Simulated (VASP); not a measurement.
Here is a VASP 6.6.1 calculation.

INCAR

```
PREC = Accurate ; ENCUT = 520
EDIFF = 1E-6 ; ISMEAR = -1
SIGMA = 0.05 ; LREAL = False
LASPH = True ; NELM = 120
ALGO = Normal ; ISIF = 2
LWAVE = False ; LCHARG = False
GGA = PE ; IVDW = 12
NBANDS = 58 ; GGA_COMPAT = False
```

KPOINTS

```
Automatic mesh
0
Gamma
  1 1 1
```

The input POSCAR:

```
NaH16ClO8
1.0
    6.5731380000      0.0000000000      0.0000000000
    0.0000000000      6.5731380000      0.0000000000
    0.0000000000      0.0000000000      6.5731380000
O H Na Cl
8 16 1 1
Direct
   -0.0059180258      0.7049753101      0.4328069789
    0.9694304303      0.4043730711      0.9176439016
    0.2162893887     -0.0451991119      0.1648527690
    0.4398660122      0.7198996887      0.8039386972
    0.5839068037      0.3933129047      1.0504115386
    0.0487438420     -0.0061766541      0.7646423976
    0.6596544907     -0.0087781513      0.5741702061
    0.4867233884      0.6548014054      0.3128642667
    0.0512388451      0.7966818892      0.3462273270
   -0.0607928816      0.6016304541      0.3430781462
    0.8332701976      0.4118276537      0.9774935503
    0.9936045767      0.2589174303      0.8926025895
    0.2639987172      0.0654329789      0.2442973204
    0.2117405720     -0.0122316008      0.0202642939
    0.5458123654      0.7720513399      0.7121104106
    0.5063943584      0.6084308591      0.8656291713
    0.5390880277      0.2634206067      1.1056210900
    0.5480943805      0.4974640727      1.1612414040
    0.1210685064      0.0362231859      0.6444714838
   -0.0959815540      0.0032708883      0.7124298927
    0.7061923848     -0.0746066795      0.4450081529
    0.5571007333      0.0862297429      0.5433021488
    0.4081612161      0.7359042211      0.2156656379
    0.3824809398      0.5943888596      0.3908026882
    0.1277319904      0.6375797983      0.7396162989
    0.2910786294      0.2816006601      0.4787059088
```

Potentials or basis: VASP PAW PBE potentials, release 64 (O, H, Na_pv, Cl).

The run is started by

```sh
$ cat potpaw_PBE.64/O/POTCAR potpaw_PBE.64/H/POTCAR potpaw_PBE.64/Na_pv/POTCAR potpaw_PBE.64/Cl/POTCAR > POTCAR
$ mpirun -np 1 vasp_gam > vasp.out
```

Predict the dispersion energy per atom.

-0.045 eV.

Predict the largest force.

4.519 eV/Å.

Predict the pressure.

3.3 GPa.

Forces in eV/Å, atoms in the order of the input:
```
O   -2.007 -2.574  2.183
O    0.445 -0.129  0.025
O   -0.431 -2.094 -0.977
O    0.106  1.176 -0.628
O    0.159  0.093 -0.002
O   -1.694 -0.290  0.379
O    2.590 -2.160 -0.268
O    1.320  1.281 -1.273
H    1.916  2.988 -2.796
H   -0.044 -0.346  0.066
H   -0.555 -0.259  0.122
H    0.091  0.217 -0.093
H    0.400  1.784  0.967
H   -0.196  0.151  0.002
H   -0.323  0.677 -0.168
H    0.532 -1.814  0.927
H   -0.036  0.136 -0.104
H    0.071 -0.502  0.076
H    0.945  0.800 -0.659
H    0.531 -0.119  0.421
H   -0.522  0.432  1.023
H   -1.769  1.685 -0.554
H   -0.161  0.765 -0.051
H   -1.149 -1.363  1.275
Na  -0.234 -0.222 -0.047
Cl   0.013 -0.311  0.153
```

Caveat: the k points lie up to 0.96 Å⁻¹ apart, too coarse for converged energies, forces and pressures; the atoms stand as in a frame of molecular dynamics.

Timing: the PBE+D3(BJ) single point behind this (26 atoms in its input) took 34 s on one MPI rank of Intel Xeon (Emerald Rapids). The host was shared with other jobs, which can slow a run.
